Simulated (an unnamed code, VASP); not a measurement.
# LiBr in VASP and in the unnamed code

```
Br Li
1.0
     0.00000    2.75065    2.75065
     2.75065    0.00000    2.75065
     2.75065    2.75065    0.00000
Br Li
1 1
Direct
  0.50000 0.50000 0.50000
  0.00000 0.00000 0.00000
```

Alike in both runs: task relaxation of cell and atoms; functional PBEsol; dispersion D3(BJ); k mesh 5 × 5 × 5; non-collinear spin, spin-orbit coupling.

```csv
,VASP,unnamed code
version,VASP 6.6.1,unnamed code
potentials or method,"VASP PAW PBE potentials, release 64 (Br, Li_sv)",unnamed-code PAW
plane-wave cutoff (eV),750,420
occupations,"gaussian, width 0.01 eV",fixed
valence electrons in the cell,10,10
```

|  | VASP | unnamed code | unnamed code less VASP |
| --- | --- | --- | --- |
| relaxed volume (Å³/atom) | 18.67 | 18.67 | -0.003 |
| relaxed length of the cell vector where the two differ most (Å) | 3.752 | 3.752 | -0.0002 |

VASP's potentials were made for PBE, not for PBEsol.

The k mesh is coarse, so the values compare programs but aren't converged. Noted on the unnamed code's run: odd divisions of the mesh miss points on the zone boundary, where band edges often lie, so the gap on the mesh can be too wide; the plane-wave basis is chosen anew once the cell has moved, so the energies of steps on either side of that aren't comparable.

How long it took:

|  | VASP | unnamed code |
| --- | --- | --- |
| wall time | not given | 3.2 s |
| run on | 1 core | 1 thread |
| processor | Intel Xeon Platinum 8375C (Ice Lake) | Arm Neoverse V2 |
| launch command | `mpirun -np 1 vasp_ncl > vasp.out` | `dft run input.yaml --threads 1 --pin off --max-ram 2560MiB --backend cpu --events-out ev --progress --plain --runs-dir out` |

Each time is that of a single run on a host shared with other jobs, which can slow it. The unnamed code's time covers its whole relaxation, of 3 steps. The unnamed code was a development build.
